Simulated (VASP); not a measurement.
# Mo60S119 (a cell with a defect) in VASP: notebook

Mo60S119 (a cell with a defect) is run at these levels: PBE; tasks: single point.

All numbers are computed with VASP 6.6.1; they aren't measurements. Logs are shortened: lines on timing, memory, paths and dates and some standing lists are left out, and cuts for length are marked.

## 1. The cell of the first run

The cell holds a defect, 179 atoms: a = 15.612 Å, b = 16.224 Å, c = 12.083 Å, α = 90.00°, β = 90.00°, γ = 90.00°.

## 2. Single point, PBE

INCAR

```
SYSTEM = Mo60S119
PREC = Accurate ; ENCUT = 400
EDIFF = 1E-6 ; ISMEAR = -1
SIGMA = 0.01 ; LREAL = Auto
LASPH = .True. ; NELM = 120
ALGO = Normal ; ISIF = 2
LWAVE = .False. ; LCHARG = .False.
GGA = PE ; NBANDS = 872
NELECT = 1552.0 ; GGA_COMPAT = .False.
LUSENCCL = .False.
```

KPOINTS

```
regular mesh
0
Gamma
  1 1 1
  0 0 0
```

POSCAR

```
Mo60S119
1.0
   15.6116446600      0.0000001400      0.0000000000
   -0.0000001500     16.2240970400      0.0000000000
    0.0000000000      0.0000000000     12.0827026900
Mo S
60 119
Direct
    0.0010894514      0.2220031812      0.2505263083
    0.1006637021      0.0563001337      0.2505710443
    0.0001605866      0.1113875257      0.7494726524
    0.1001541695      0.2780292675      0.7491607507
    0.0004636303      0.5548163456      0.2500720581
    0.1018256380      0.3875015267      0.2479241709
[... 171 lines left out ...]
    0.7999496253      0.7775624811      0.1209142854
    0.9000664940      0.9443187415      0.1212565812
```

Potentials or basis: VASP PAW PBE potentials, release 64 (Mo_sv, S).

Run with:

```sh
> cat potpaw_PBE.64/Mo_sv/POTCAR potpaw_PBE.64/S/POTCAR > POTCAR
> mpirun -np 1 vasp_gam > vasp.out
```

OUTCAR:

```text
SYSTEM = Mo60S119
   PREC = Accurate
   ENCUT = 400
   EDIFF = 1E-6
   ISMEAR = -1
   LREAL = Auto
   LASPH = .True.
   NELM = 120
   ISIF = 2
   GGA = PE
   NELECT = 1552.0

 ion  position               nearest neighbor table
   1  0.001  0.222  0.251-  67 2.39  63 2.39 159 2.39 163 2.39  68 2.40  64 2.42   2 3.11   6 3.11
                            54 3.12  50 3.13  49 3.14  13 3.16
   2  0.101  0.056  0.251-  67 2.39  63 2.39  80 2.39  84 2.39  91 2.40  87 2.42   1 3.11  14 3.11
                            21 3.12  50 3.13   9 3.13  13 3.15
   3  0.000  0.111  0.749- 157 2.39  65 2.39  66 2.39  62 2.39  61 2.39 161 2.39   4 3.12  15 3.12
                            52 3.12  60 3.12  12 3.12  51 3.12
   4  0.100  0.278  0.749-  61 2.39  89 2.39  70 2.39  74 2.39  65 2.39  85 2.39  19 3.12  16 3.12
                             3 3.12   7 3.12  15 3.12  52 3.12
   5  0.000  0.555  0.250-  76 2.39  71 2.39  72 2.39  75 2.39 167 2.39 171 2.39  54 3.12  10 3.12
                            17 3.12  58 3.13  53 3.13   6 3.14
   6  0.102  0.388  0.248-  95 2.38  64 2.38  68 2.39  99 2.40  75 2.40  71 2.40  13 3.09  18 3.09
                             1 3.11  17 3.11   5 3.14  54 3.14
   7  0.000  0.445  0.749-  74 2.39 165 2.39  69 2.39 169 2.39  73 2.39  70 2.39   8 3.12  52 3.12
                            19 3.12   4 3.12  55 3.12  56 3.12
   8  0.100  0.611  0.749-  78 2.39  97 2.39  69 2.39  73 2.39  82 2.39  93 2.39   7 3.12  20 3.12
                            56 3.12  23 3.12  19 3.12  11 3.12
   9  0.000  0.889  0.251-  84 2.39 175 2.39 179 2.39  79 2.39  83 2.39  80 2.40  21 3.12  50 3.12
                            57 3.13  58 3.13  10 3.13   2 3.13
  10  0.100  0.722  0.251- 103 2.39  79 2.39 107 2.39  83 2.39  76 2.39  72 2.40  22 3.12   5 3.12
                            58 3.13   9 3.13  21 3.13  17 3.14
  11  0.000  0.778  0.750- 173 2.39  77 2.39  82 2.39  78 2.39 177 2.39  81 2.39  23 3.12  56 3.12
                            12 3.12  59 3.12  60 3.12   8 3.12
  12  0.100  0.945  0.750-  77 2.39 101 2.39  66 2.39 105 2.39  81 2.39  62 2.39  24 3.12  11 3.12
                            60 3.12  15 3.12   3 3.12  23 3.12
  13  0.203  0.224  0.245-  92 2.36  91 2.37  68 2.37  87 2.38  64 2.38  18 3.02  25 3.02   6 3.09
                            14 3.09   2 3.15   1 3.16
  14  0.300  0.057  0.248-  87 2.38 111 2.38  91 2.40 115 2.40 108 2.40 104 2.40  25 3.09  13 3.09
                            26 3.11   2 3.11  21 3.14  33 3.14
  15  0.200  0.111  0.749-  62 2.39  89 2.39  86 2.39  90 2.39  66 2.39  85 2.39  27 3.12  16 3.12
                             3 3.12   4 3.12  24 3.12  12 3.12
  16  0.300  0.278  0.749-  98 2.39 113 2.39  89 2.39 109 2.39  85 2.39  94 2.39  27 3.12  15 3.12
                            19 3.12  31 3.12  28 3.12   4 3.12
  17  0.201  0.554  0.250- 100 2.39  96 2.39  72 2.39  76 2.39  99 2.40  95 2.42  29 3.10   6 3.11
                             5 3.12  22 3.13  10 3.14  18 3.16
  18  0.300  0.385  0.245-  92 2.36 122 2.37  99 2.37  88 2.38  95 2.38  25 3.02  13 3.02  30 3.09
                             6 3.09  29 3.16  17 3.16
  19  0.200  0.445  0.749-  98 2.39  93 2.39  70 2.39  74 2.39  97 2.39  94 2.39   4 3.12  16 3.12
                             7 3.12  20 3.12  31 3.12   8 3.12
  20  0.300  0.611  0.749- 102 2.39 120 2.39  97 2.39  93 2.39 117 2.39 106 2.39   8 3.12  32 3.12
                            19 3.12  31 3.12  23 3.12  35 3.12
  21  0.200  0.889  0.250-  80 2.39  84 2.39 104 2.39 108 2.39 107 2.39 103 2.39  33 3.12   9 3.12
                             2 3.12  22 3.13  10 3.13  14 3.14
[... 195 lines left out ...]
 178  0.800  0.778  0.121-  58 2.39  46 2.39  57 2.39
 179  0.900  0.944  0.121-   9 2.39  57 2.39  50 2.39

  LATTYP: Found a simple orthorhombic cell.
 ALAT       =    12.0827026900
 B/A-ratio  =     1.2920656132
 C/A-ratio  =     1.3427539729

  Lattice vectors:

 A1 = (   0.0000000000,   0.0000000000,  12.0827026900)
 A2 = (  15.6116446600,   0.0000001400,   0.0000000000)
 A3 = (  -0.0000001500,  16.2240970400,   0.0000000000)

Analysis of symmetry for initial positions (statically):
=====================================================================
 Subroutine PRICEL returns:
 Original cell was already a primitive cell.

 Routine SETGRP: Setting up the symmetry group for a
 simple orthorhombic supercell.

 Subroutine GETGRP returns: Found  1 space group operations
 (whereof  1 operations were pure point group operations)
 out of a pool of  8 trial point group operations.

The static configuration has the point symmetry C_1 .

Analysis of symmetry for dynamics (positions and initial velocities):
=====================================================================
 Subroutine PRICEL returns:
 Original cell was already a primitive cell.

 Routine SETGRP: Setting up the symmetry group for a
 simple orthorhombic supercell.

 Subroutine GETGRP returns: Found  1 space group operations
[... 40 lines left out ...]
   NGXF,Y,Z  is equivalent  to a cutoff of  23.00, 22.13, 22.01 a.u.
 SYSTEM =  Mo60S119
   PREC   = accura    normal or accurate (medium, high low for compatibility)
   ISTART =      0    job   : 0-new  1-cont  2-samecut
   ICHARG =      2    charge: 1-file 2-atom 10-const
   ISPIN  =      1    spin polarized calculation?
   LNONCOLLINEAR =      F non collinear calculations
   LSORBIT =      F    spin-orbit coupling
   LASPH  =      T    aspherical Exc in radial PAW
   ENCUT  =  400.0 eV  29.40 Ry    5.42 a.u.  25.46 26.46 19.70*2*pi/ulx,y,z
   NELM   =    120;   NELMIN=  2; NELMDL= -5     # of ELM steps
   EDIFF  = 0.1E-05   stopping-criterion for ELM
   LREAL  =      T    real-space projection
   EDIFFG = 0.1E-04   stopping-criterion for IOM
   NSW    =      0    number of steps for IOM
   IBRION =     -1    ionic relax: 0-MD 1-quasi-New 2-CG
   NFREE  =      0    steps in history (QN), initial steepest desc. (CG)
   ISIF   =      2    stress and relaxation
   ISYM   =      2    0-nonsym 1-usesym 2-fastsym
   POTIM  = 0.5000    time-step for ionic-motion
   TEBEG  =    0.0;   TEEND  =   0.0 temperature during run
   PSTRESS=    0.0 pullay stress
   NELECT =    1552.0000    total number of electrons
   NUPDOWN=      -1.0000    fix difference up-down
   EMIN   =  10.00;   EMAX   =-10.00  energy-range for DOS
   EFERMI =   0.00;   METHOD = LEGACY
   ISMEAR =    -1;   SIGMA  =   0.01  broadening in eV -4-tet -1-fermi 0-gaus
   EFERMI_NEDOS =   21; number of points for ismear=-14 and -15
   IALGO  =     38    algorithm
   IMIX   =      4    mixing-type and parameters
     AMIX     =   0.40;   BMIX     =  1.00
     AMIX_MAG =   1.60;   BMIX_MAG =  1.00
  volume/ion in A,a.u.               =      17.10       115.38
  Fermi-wavevector in a.u.,A,eV,Ry     =   1.305512  2.467061 23.189259  1.704362
  Thomas-Fermi vector in A             =   2.436376
   LORBIT       =      0    0 simple, 1 ext, 2 COOP (PROOUT), +10 PAW based schemes
   GGA     = PE    functional components
   LHFCALC =     F    Hartree Fock is set to
   AEXX    =    0.0000 exact exchange contribution
   IVDW    =     0    specifies the selected vdW correction
   LEPSILON=     F    determine dielectric tensor
   LRPA    =     F    only Hartree local field effects (RPA)
 non-spin polarized calculation
  energy-cutoff  :      400.00
  volume of cell :     3060.37
 maximum number of plane-waves:     27791
 NGX is ok and might be reduce to   108

 number of electron    1552.0000393 magnetization

 Free energy of the ion-electron system (eV)
  ---------------------------------------------------
  ext. energy  EPLUGINS =         0.00000000
  ---------------------------------------------------
  free energy    TOTEN  =     -1312.89876950 eV

  energy without entropy =    -1312.89876950  energy(sigma->0) =    -1312.89876950

 E-fermi :   7.7401     XC(G=0): -11.0697

 val. band max:        7.4119795878   @ k =   0.0000   0.0000   0.0000
 cond. band min:       8.0564857525   @ k =   0.0000   0.0000   0.0000
 fundamental gap:      0.6445061647
 Fermi energy:         7.7401426970

 k-point     1 :       0.0000    0.0000    0.0000
  band No.  band energies     occupation
      1     -53.4244      2.00000
      2     -53.4172      2.00000
      3     -53.4166      2.00000
      4     -53.4131      2.00000
      5     -53.4124      2.00000
      6     -53.4098      2.00000
[... 780 lines left out ...]
    787       9.1868      0.00000
    788       9.2021      0.00000
 [bands above 788 left out]

------------------------ aborting loop because EDIFF is reached ----------------------------------------

  FORCE on cell =-STRESS in cart. coord.  units (eV):
  Direction    XX          YY          ZZ          XY          YZ          ZX
  --------------------------------------------------------------------------------------
  -------------------------------------------------------------------------------------
  Total       96.6718738     97.1305110     55.7311464      0.0247824     -0.0105865      0.0024533
  in kB       50.6101281     50.8502361     29.1766400      0.0129742     -0.0055423      0.0012844
  external PRESSURE =      43.5456681 kB  Pullay stress =       0.0000000 kB

 VOLUME and BASIS-vectors are now :
 -----------------------------------------------------------------------------
  energy-cutoff  :      400.00
  volume of cell :     3060.37
      direct lattice vectors                 reciprocal lattice vectors
    15.611644660  0.000000140  0.000000000     0.064054750  0.000000001 -0.000000000
    -0.000000150 16.224097040  0.000000000    -0.000000001  0.061636712  0.000000000
     0.000000000  0.000000000 12.082702690     0.000000000 -0.000000000  0.082762940

 POSITION                                       TOTAL-FORCE (eV/Angst)
 -----------------------------------------------------------------------------------
      0.01701      3.60180      3.02703        -0.002594      0.000099      0.001942
      1.57153      0.91342      3.02758        -0.000581     -0.001203      0.001563
      0.00251      1.80716      9.05566        -0.000203     -0.001263      0.000454
      1.56357      4.51077      9.05189         0.000852     -0.001483      0.000084
      0.00724      9.00139      3.02155         0.000684      0.002480     -0.000258
      1.58967      6.28686      2.99559         0.001057      0.000881      0.005948
[... 171 lines left out ...]
     12.48853     12.61525      1.46097         0.000143      0.000520      0.013494
     14.05152     15.32072      1.46511         0.000133      0.000465      0.013107
 -----------------------------------------------------------------------------------
    total drift:                               -0.001104     -0.006320      0.005441

  FREE ENERGIE OF THE ION-ELECTRON SYSTEM (eV)
  ---------------------------------------------------
  free  energy   TOTEN  =     -1312.8987694967 eV

  energy  without entropy=    -1312.8987694967  energy(sigma->0) =    -1312.89876950
```

Run time: 8.2 min. Hardware: 1 × NVIDIA H100 80GB with 1 thread of AMD EPYC 7R13 (Zen 3), shared host; peak memory 2.3 GiB.

What came out:

- Free energy: -1312.8988 eV
- Largest force: 0.015 eV/Å

Caveat: the k points lie up to 0.52 Å⁻¹ apart; the cell carries a net charge on a neutralising background, which shifts energy and pressure; the cell is charged against a uniform background, so pressure and absolute levels hang on convention.

## 3. Single point, PBE

INCAR

```
SYSTEM = Mo60S119
ALGO = Normal
EDIFF = 1E-6
ENCUT = 400
GGA = PE
GGA_COMPAT = .FALSE.
ISIF = 2
ISMEAR = -1
LASPH = .TRUE.
LCHARG = .TRUE.
LELF = .TRUE.
LREAL = Auto
LUSENCCL = .FALSE.
LVHAR = .TRUE.
LWAVE = .FALSE.
NBANDS = 872
NELECT = 1552.0
NELM = 120
PREC = Accurate
SIGMA = 0.01
```

KPOINTS

```
k-points
0
G
  1 1 1
  0 0 0
```

POSCAR

```
Mo60S119
1.0
   15.6116446600      0.0000001400      0.0000000000
   -0.0000001500     16.2240970400      0.0000000000
    0.0000000000      0.0000000000     12.0827026900
Mo S
60 119
Direct
    0.0003016360      0.2224004819      0.2517810028
    0.1004745523      0.0558444629      0.2515625914
    0.0000463127      0.1112408287      0.7502587983
    0.1000868951      0.2779168526      0.7498338106
    0.0004959172      0.5552410700      0.2505729949
    0.1011835135      0.3889286393      0.2509379795
[... 171 lines left out ...]
    0.7998234900      0.7776984357      0.1208996892
    0.9000373406      0.9444809678      0.1214446004
```

Potentials or basis: VASP PAW PBE potentials, release 64 (Mo_sv, S).

Run with:

```sh
> cat potpaw_PBE.64/Mo_sv/POTCAR potpaw_PBE.64/S/POTCAR > POTCAR
> mpirun -np 1 vasp_gam > vasp.out
```

Wall time 9.1 min (1 × NVIDIA H100 80GB with 1 thread of AMD EPYC 7R13 (Zen 3), shared host); peak memory 2.4 GiB.

The run converged. Its results:

- Free energy: -1312.8989 eV
- Largest force: 0.028 eV/Å

Levels at points of the mesh, in eV from the Fermi level:
```tsv
k point	band 774	band 775	band 776	band 777	band 778	band 779
(0.00, 0.00, 0.00)	-0.38	-0.38	-0.34	0.31	0.90	0.92
```

Caveat: the k points lie up to 0.52 Å⁻¹ apart; the cell carries a net charge on a neutralising background, which shifts energy and pressure; the cell is charged against a uniform background, so pressure and absolute levels hang on convention.

## 4. Single point, PBE

INCAR

```
PREC     = Accurate       # precision mode
ENCUT    = 400            # plane-wave cutoff, eV
EDIFF    = 1E-6           # SCF threshold, eV
ISMEAR   = -1             # smearing method
SIGMA    = 0.01           # smearing width, eV
LREAL    = Auto         
LASPH    = T              # aspherical terms in the spheres
NELM     = 120            # most SCF steps
ALGO     = Normal         # electronic algorithm
ISIF     = 2              # what is computed and relaxed
LWAVE    = F              # write WAVECAR
LCHARG   = T              # write CHGCAR
GGA      = PE             # functional
LELF     = T              # ELF
LVHAR    = T            
NBANDS   = 872            # bands
GGA_COMPAT= F            
LUSENCCL = F
```

KPOINTS

```
Automatic mesh
0
Gamma
  1 1 1
```

POSCAR

```
Mo60S119
1.0
   15.6116446600      0.0000001422      0.0000000000
   -0.0000001477     16.2240970400      0.0000000000
    0.0000000000      0.0000000000     12.0827026900
Mo S
60 119
Direct
    0.0003737828      0.2223353468      0.2514247194
    0.1005440263      0.0557755840      0.2511813943
    0.0001381507      0.1112050238      0.7502740538
    0.1001844644      0.2778938110      0.7497292094
    0.0005706355      0.5551415426      0.2503903557
    0.1012425868      0.3888462589      0.2508415815
[... 171 lines left out ...]
    0.7998916086      0.7775911339      0.1204657832
    0.9001442000      0.9444083332      0.1208683073
```

Run with:

```sh
> cat potpaw_PBE.64/Mo_sv/POTCAR potpaw_PBE.64/S/POTCAR > POTCAR
> mpirun -np 1 vasp_gam > vasp.out
```

Wall time 8.7 min (1 × NVIDIA H100 80GB with 1 thread of AMD EPYC 7R13 (Zen 3), shared host); peak memory 2.5 GiB.

The run converged. Its results:

* Free energy: -1296.7737 eV
* Pressure: 5.7 GPa
* Largest force: 0.022 eV/Å

Stress tensor (GPa, compression positive):
```
6.08 0.00 0.00
0.00 6.11 0.00
0.00 0.00 4.86
```

Levels at points of the mesh, in eV from the Fermi level:
```csv
k point,band 775,band 776,band 777,band 778,band 779,band 780
"(0.00, 0.00, 0.00)",-0.98,-0.94,-0.29,0.30,0.31,0.58
```

Caveat: the k points lie up to 0.52 Å⁻¹ apart.

## 5. Single point, PBE

INCAR

```
PREC = Accurate ; ENCUT = 400
EDIFF = 1E-6 ; ISMEAR = -1
SIGMA = 0.01 ; LREAL = Auto
LASPH = T ; NELM = 120
ALGO = Normal ; ISIF = 2
LWAVE = F ; LCHARG = F
GGA = PE ; NBANDS = 872
GGA_COMPAT = F ; LUSENCCL = F
```

KPOINTS

```
regular mesh
0
Gamma
  1 1 1
```

POSCAR

```
Mo60S119
1.0
   15.6116446600      0.0000001400      0.0000000000
   -0.0000001500     16.2240970400      0.0000000000
    0.0000000000      0.0000000000     12.0827026900
Mo S
60 119
Direct
    0.0011563128      0.2221702384      0.2505357284
    0.1007137371      0.0564889568      0.2505665282
    0.0001146322      0.1111675636      0.7494246823
    0.1001843856      0.2777973869      0.7490398893
    0.0005932342      0.5550417833      0.2500185044
    0.1019110828      0.3877105043      0.2481333176
[... 171 lines left out ...]
    0.8000516124      0.7777360698      0.1205072818
    0.9001910611      0.9445334873      0.1208509852
```

Run with:

```sh
> cat potpaw_PBE.64/Mo_sv/POTCAR potpaw_PBE.64/S/POTCAR > POTCAR
> mpirun -np 1 vasp_gam > vasp.out
```

Run time: 7.8 min. Hardware: 1 × NVIDIA H100 80GB with 1 thread of AMD EPYC 7R13 (Zen 3), shared host; peak memory 2.4 GiB.

Results (log left out):

| Quantity | Value |
| --- | --- |
| Free energy | -1296.7738 eV |
| Pressure | 5.7 GPa |
| Largest force | 0.014 eV/Å |

Stress tensor (GPa, compression positive):
```
6.08 0.00 0.00
0.00 6.11 0.00
0.00 0.00 4.86
```

Levels at points of the mesh, in eV from the Fermi level:
```tsv
k point	band 774	band 775	band 776	band 777	band 778	band 779	band 780	band 781
(0.00, 0.00, 0.00)	-0.98	-0.97	-0.94	-0.29	0.30	0.32	0.58	0.59
```

Caveat: the k points lie up to 0.52 Å⁻¹ apart.

## 6. Single point, PBE

INCAR

```
SYSTEM = Mo60S119
PREC = Accurate
ENCUT = 400
EDIFF = 1E-6
ISMEAR = -1
SIGMA = 0.01
LREAL = Auto
LASPH = .TRUE.
NELM = 120
ALGO = Normal
ISIF = 2
LWAVE = .FALSE.
LCHARG = .FALSE.
GGA = PE
NBANDS = 872
GGA_COMPAT = .FALSE.
LUSENCCL = .FALSE.
```

KPOINTS

```
Automatic mesh
0
G
  1 1 1
  0 0 0
```

POSCAR

```
Mo60S119
1.0
   15.6116446600      0.0000001400      0.0000000000
   -0.0000001500     16.2240970400      0.0000000000
    0.0000000000      0.0000000000     12.0827026900
Mo S
60 119
Direct
    0.0003737616      0.2223353319      0.2514247084
    0.1005440517      0.0557755531      0.2511813853
    0.0001381672      0.1112050178      0.7502740266
    0.1001844505      0.2778938005      0.7497291982
    0.0005706691      0.5551415267      0.2503903371
    0.1012425720      0.3888462310      0.2508415607
[... 171 lines left out ...]
    0.7998915802      0.7775911261      0.1204657631
    0.9001441839      0.9444083598      0.1208683221
```

Potentials or basis: VASP PAW PBE potentials, release 64 (Mo_sv, S).

Run with:

```sh
> cat potpaw_PBE.64/Mo_sv/POTCAR potpaw_PBE.64/S/POTCAR > POTCAR
> mpirun -np 1 vasp_gam > vasp.out
```

Run time: 8 min. Hardware: 1 × NVIDIA H100 80GB with 1 thread of AMD EPYC 7R13 (Zen 3), shared host; peak memory 2.4 GiB.

The run converged. Its results:

- Free energy: -1296.7737 eV
- Pressure: 5.7 GPa
- Largest force: 0.022 eV/Å

Stress tensor (GPa, compression positive):
```
6.08 0.00 0.00
0.00 6.11 0.00
0.00 0.00 4.86
```

Levels at points of the mesh, in eV from the Fermi level:
```tsv
k point	band 773	band 774	band 775	band 776	band 777	band 778	band 779	band 780	band 781	band 782
(0.00, 0.00, 0.00)	-1.09	-0.98	-0.98	-0.94	-0.29	0.30	0.31	0.58	0.59	0.67
```

Caveat: the k points lie up to 0.52 Å⁻¹ apart.
